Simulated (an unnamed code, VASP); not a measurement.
**Two plane-wave programs on CoCl**

```xyz
2
Lattice="3.0756 0.0000 0.0000 0.0000 3.0756 0.0000 0.0000 0.0000 3.0756" Properties=species:S:1:pos:R:3 pbc="T T T"
Co    0.0000    0.0000    0.0000
Cl    1.5378    1.5378    1.5378
```

Alike in both runs: task relaxation of cell and atoms; functional PBE; k mesh 18 × 18 × 18; occupations gaussian, width 0.1 eV; collinear spin.

```csv
,VASP,unnamed code
version,VASP 6.6.1,unnamed code
potentials or method,"VASP PAW PBE potentials, release 64 (Co, Cl)","scalar-relativistic, plane waves, PAW"
plane-wave cutoff (eV),600,420
valence electrons in the cell,16,24
```

```csv
,VASP,unnamed code,unnamed code less VASP
"gap on the k mesh at the Fermi level, each at its own relaxed structure (eV)",none,none,-
net moment per atom (μB),1.00,1.00,0.000
size of the moment on the site where the two differ most (μB),1.91,1.93,+0.018
relaxed volume (Å³/atom),14.45,14.46,+0.014
relaxed length of the cell vector where the two differ most in proportion (Å),3.069,3.069,+0.0010
```

Site moments also hang on the region over which each program counts them. A gap of «none» marks a metal or a gap that the smearing closes. VASP's potentials hold 16 valence electrons a cell and the unnamed code's 24, so a difference there can come from the potentials and not from the codes.

How long it took:

- unnamed code: 62 s of wall time on 1 thread of an Arm Neoverse V2, started by `dft run input.yaml --threads 1 --pin off --max-ram 2560MiB --backend cpu --events-out ev --progress --plain --runs-dir out`.

Each time is that of a single run on a shared host, so it is rough. The unnamed code's time covers its whole relaxation, of 4 steps. The unnamed code was a development build. These times show the scale of the cost.
